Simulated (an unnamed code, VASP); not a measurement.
MoSeS: VASP beside the unnamed code

INCAR

```
PREC     = Accurate       # precision mode
ENCUT    = 400            # plane-wave cutoff, eV
EDIFF    = 1E-6           # SCF threshold, eV
ISMEAR   = 0              # smearing method
SIGMA    = 0.04           # smearing width, eV
LREAL    = F              # projectors in reciprocal space
LASPH    = T              # aspherical terms in the spheres
NELM     = 120            # most SCF steps
ALGO     = Normal         # electronic algorithm
ISIF     = 2              # what is computed and relaxed
LWAVE    = F              # write WAVECAR
LCHARG   = F              # write CHGCAR
LDIPOL   = T            
IDIPOL   = 3            
DIPOL    = 0.5 0.5 0.374
GGA      = PS             # functional
IVDW     = 13             # dispersion correction
NBANDS   = 20             # bands
GGA_COMPAT= F            
NELMDL   = -8
```

The input KPOINTS:

```
regular mesh
0
Gamma
  12 12 1
```

POSCAR

```
MoSeS
1.0
    3.1874515165      0.0000000000      0.0000000000
   -1.5937257583      2.7604139866      0.0000000000
    0.0000000000      0.0000000000     24.6000000000
S Mo Se
1 1 1
Direct
    0.6666666667      0.3333333333      0.3096266627
    0.3333333333      0.6666666667      0.3716863287
    0.6666666667      0.3333333333      0.4408234980
```

Input for the unnamed code:

```yaml
crystal:
  lattice:
    - [3.1874515165, 0.0, 0.0]
    - [-1.5937257583, 2.7604139866, 0.0]
    - [0.0, 0.0, 24.6]
  atoms:
    - { symbol: S, position: [0.6666666667, 0.3333333333, 0.3096266627] }
    - { symbol: Mo, position: [0.3333333333, 0.6666666667, 0.3716863287] }
    - { symbol: Se, position: [0.6666666667, 0.3333333333, 0.440823498] }
basis:
  ecutwfc: 420
kpoints:
  mp_grid: { grid: [12, 12, 1] }
hamiltonian:
  xc: pbesol
  dispersion: d4
  pseudopotentials: { kind: paw, paw: { folder: soft_1 } }
scf:
  occupations: { method: gaussian, width: 0.04 }
  n_extra_bands: 7
  max_iter: 160
output:
  forces: true
  eigenvalues: true
  write_density: true
  write_potential: true
  elf: true
  volumetric_format: npy
efield:
  axis: 3
  dipole_correction: true
```

Alike in both runs: task single point; functional PBEsol; dispersion D4; k mesh 12 × 12 × 1; occupations gaussian, width 0.04 eV; no spin polarisation.

|  | VASP | unnamed code |
| --- | --- | --- |
| version | VASP 6.6.1 | unnamed code |
| potentials or method | VASP PAW PBE potentials, release 64 (S, Mo_sv, Se), cutoff 400 eV | scalar-relativistic, plane waves, PAW |
| valence electrons in the cell | 26 | 36 |

|  | VASP | unnamed code | unnamed code less VASP |
| --- | --- | --- | --- |
| gap on the k mesh at the Fermi level (eV) | 1.74 | 1.74 | -0.003 |
| least direct gap on the mesh (eV) | 1.76 | 1.75 | -0.002 |
| rms of the force components (eV/Å) | 0.019 | 0.006 | -0.0126 |

VASP's potentials were made for PBE, not for PBEsol, and the unnamed code warns of the same on its side. Atom by atom the forces differ by 0.022 eV/Å (rms over components). VASP's potentials hold 26 valence electrons a cell and the unnamed code's 36, so a difference there can come from the potentials and not from the codes.

How long it took:

|  | VASP | unnamed code |
| --- | --- | --- |
| wall time | not given | 5 s |
| run on | 1 core | 2 threads |
| processor | AMD EPYC 7R43 (Zen 3) | Intel Xeon Platinum 8488C (Sapphire Rapids) |
| launch command | `mpirun -np 1 vasp_std > vasp.out` | `dft run input.yaml --threads 2 --pin off --max-ram 5120MiB --backend cpu --events-out ev --progress --plain --runs-dir out` |

Each time is that of a single run on a shared host, so it is rough. A time includes anything else that the run computed. The unnamed code was a development build.
